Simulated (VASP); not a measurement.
A run of VASP 6.6.1 is set up as follows.

INCAR

```
SYSTEM = MgH4
ALGO     = Normal         ! electronic algorithm
EDIFF    = 1E-7           ! SCF threshold, eV
ENCUT    = 520            ! plane-wave cutoff, eV
GGA      = PE             ! functional
ISIF     = 2              ! what is computed and relaxed
ISMEAR   = 0              ! smearing method
LASPH    = .True.         ! aspherical terms in the spheres
LCHARG   = .False.        ! write CHGCAR
LREAL    = .False.        ! projectors in reciprocal space
LWAVE    = .False.        ! write WAVECAR
NBANDS   = 11             ! bands
NELM     = 100            ! most SCF steps
PREC     = Accurate       ! precision mode
SIGMA    = 0.1            ! smearing width, eV
```

KPOINTS

```
k-points
0
Gamma
  12 12 12
  0 0 0
```

Contents of POSCAR:

```
MgH4
1.0
   -2.0607970817      2.0607970817      2.9002619116
    2.0607970817     -2.0607970817      2.9002619116
    2.0607970817      2.0607970817     -2.9002619116
Mg H
1 4
Direct
    0.0000000000      0.0000000000      0.0000000000
    0.4365926907      0.4365926907      0.0000000000
    0.5634073093      0.5634073093      0.0000000000
    0.5000000000      0.0000000000      0.5000000000
    0.0000000000      0.5000000000      0.5000000000
```

Potentials or basis: VASP PAW PBE potentials, release 64 (Mg, H).

The run is started by

```bash
$ cat potpaw_PBE.64/Mg/POTCAR potpaw_PBE.64/H/POTCAR > POTCAR
$ mpirun -np 1 vasp_std > vasp.out
```

Task: What does it give for the pressure?

Result: -0.2 GPa.

Task: Predict the band gap on the k mesh.

Result: Zero (bands 3 and 4 overlap by 0.40 eV).

Task: Predict the largest force.

Result: 0.007 eV/Å.

Forces in eV/Å, atoms in the order of the input:
```
Mg   0.000  0.000  0.000
H    0.000  0.000  0.007
H    0.000  0.000 -0.007
H    0.000  0.000  0.000
H    0.000  0.000  0.000
```

Caveat: the cell differs from its parent crystal (atoms taken out, then relaxed in part).

Run time: the PBE single point behind this (5 atoms in its input) took 2 min of wall time on one MPI rank of Intel Xeon 8259CL. The host was shared with other jobs, which can slow a run.
